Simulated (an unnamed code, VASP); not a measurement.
# One calculation of MgF2, two programs

```xyz
3
Lattice="0.0000 2.4613 2.4613 2.4099 0.0000 2.4613 2.4099 2.4613 0.0000" Properties=species:S:1:pos:R:3 pbc="T T T"
Mg    0.0000    0.0000    0.0000
F     1.2049    1.2307    1.2307
F     3.6148    3.6920    3.6920
```

Change from the starting cell: uniaxial_x strain -2.1%.

Alike in both runs: task single point; functional r2SCAN; k mesh 10 × 10 × 10; no spin polarisation.

```csv
,VASP,unnamed code
version,VASP 6.6.1,unnamed code
potentials or method,"VASP PAW PBE potentials, release 64 (Mg, F)","plane waves, PAW"
plane-wave cutoff (eV),520,500
occupations,"gaussian, width 0.01 eV",fixed
valence electrons in the cell,16,24
```

The unnamed code gave:

| Item | Value |
| --- | --- |
| gap on the k mesh at the Fermi level (eV) | 7.36 |
| pressure (GPa) | 2.7 |
| traceless stress, the component that is largest in VASP (GPa) | 4.01 |

Problem. Which values does VASP return?

Solution. gap on the k mesh at the Fermi level (eV): 7.32; pressure (GPa): 1.2; traceless stress, the component that is largest in VASP (GPa): 4.03.

VASP's potentials were made for PBE, not for r2SCAN. VASP's potentials hold 16 valence electrons a cell and the unnamed code's 24, so a difference there can come from the potentials and not from the codes.

Run times:

|  | VASP | unnamed code |
| --- | --- | --- |
| wall time | not given | 4.3 s |
| run on | 1 core | 4 threads |
| processor | Intel Xeon Platinum 8259CL (Skylake/Cascade Lake) | not recorded |
| launch command | `mpirun -np 1 vasp_std > vasp.out` | `dft run input.yaml --threads 4 --pin off --max-ram 3686MiB --backend cpu --events-out ev --progress --plain --runs-dir out` |

Each time is that of a single run on a shared host, so it is rough. A time includes anything else that the run computed. The unnamed code was a development build.
